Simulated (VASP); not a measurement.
Write the native input for VASP 6.6.1 that does the following.

- Task: single point
- Functional: r2SCAN0
- Potentials or basis: VASP PAW PBE potentials, release 64 (B, As)
- Cutoff: 520 eV
- k mesh: 6 × 6 × 6
- Occupations: gaussian, width 0.01 eV
- Spin: no spin polarisation
- Dipole correction: no
- Grid for exact exchange (PRECFOCK): Normal
- Further INCAR settings: ALGO = Normal; EDIFF = 1e-07; NBANDS = 11
- Share of exact exchange: 0.25

BAs:

```xyz
2
Lattice="0.0000 2.3919 2.3919 2.3919 0.0000 2.3919 2.3919 2.3919 0.0000" Properties=species:S:1:pos:R:3 pbc="T T T"
B     0.0000    0.0000    0.0000
As    1.1959    1.1959    1.1959
```

These files were run (other wordings do the same):

POSCAR

```
BAs
1.0
    0.0000000000      2.3918677353      2.3918677353
    2.3918677353      0.0000000000      2.3918677353
    2.3918677353      2.3918677353      0.0000000000
B As
1 1
Direct
    0.0000000000      0.0000000000      0.0000000000
    0.2500000000      0.2500000000      0.2500000000
```

INCAR.step1

```
SYSTEM = BAs
PREC     = Accurate       ! precision mode
ENCUT    = 520            ! plane-wave cutoff, eV
EDIFF    = 1E-5           ! SCF threshold, eV
ISMEAR   = 0              ! smearing method
SIGMA    = 0.01           ! smearing width, eV
LREAL    = .FALSE.        ! projectors in reciprocal space
LASPH    = .TRUE.         ! aspherical terms in the spheres
NELM     = 60             ! most SCF steps
ALGO     = Normal         ! electronic algorithm
ISIF     = 2              ! what is computed and relaxed
LWAVE    = .TRUE.         ! write WAVECAR
LCHARG   = .FALSE.        ! write CHGCAR
GGA      = PE             ! functional
NBANDS   = 11             ! bands
```

INCAR.step2

```
SYSTEM = BAs
PREC     = Accurate       ! precision mode
ENCUT    = 520            ! plane-wave cutoff, eV
EDIFF    = 1E-7           ! SCF threshold, eV
ISMEAR   = 0              ! smearing method
SIGMA    = 0.01           ! smearing width, eV
LREAL    = .FALSE.        ! projectors in reciprocal space
LASPH    = .TRUE.         ! aspherical terms in the spheres
NELM     = 60             ! most SCF steps
ALGO     = Normal         ! electronic algorithm
ISIF     = 2              ! what is computed and relaxed
LWAVE    = .FALSE.        ! write WAVECAR
LCHARG   = .FALSE.        ! write CHGCAR
METAGGA  = R2SCAN         ! meta-GGA
LHFCALC  = .TRUE.         ! exact exchange
AEXX     = 0.25           ! exact-exchange fraction
LMIXTAU  = .TRUE.       
PRECFOCK = Normal       
ISTART   = 1            
NBANDS   = 11             ! bands
```

KPOINTS

```
regular mesh
0
G
  6 6 6
  0 0 0
```

Potentials or basis: VASP PAW PBE potentials, release 64 (B, As).

The run is started by

```sh
$ cat potpaw_PBE.64/B/POTCAR potpaw_PBE.64/As/POTCAR > POTCAR
$ cp INCAR.step1 INCAR
$ mpirun -np 1 vasp_std > vasp.out
$ cp INCAR.step2 INCAR
$ mpirun -np 1 vasp_std > vasp.out
```

Results of the run:

The pressure is -2.6 GPa and the band gap on the k mesh is 2.74 eV (least direct gap 4.87 eV).

Caveat: the PAW data sets were made with another functional, which shifts forces and pressure a little.

Wall time 6.2 min on 1 thread of Intel(R) Xeon(R) 6975P-C (Granite Rapids) (shared host), peak memory 0.17 GiB.
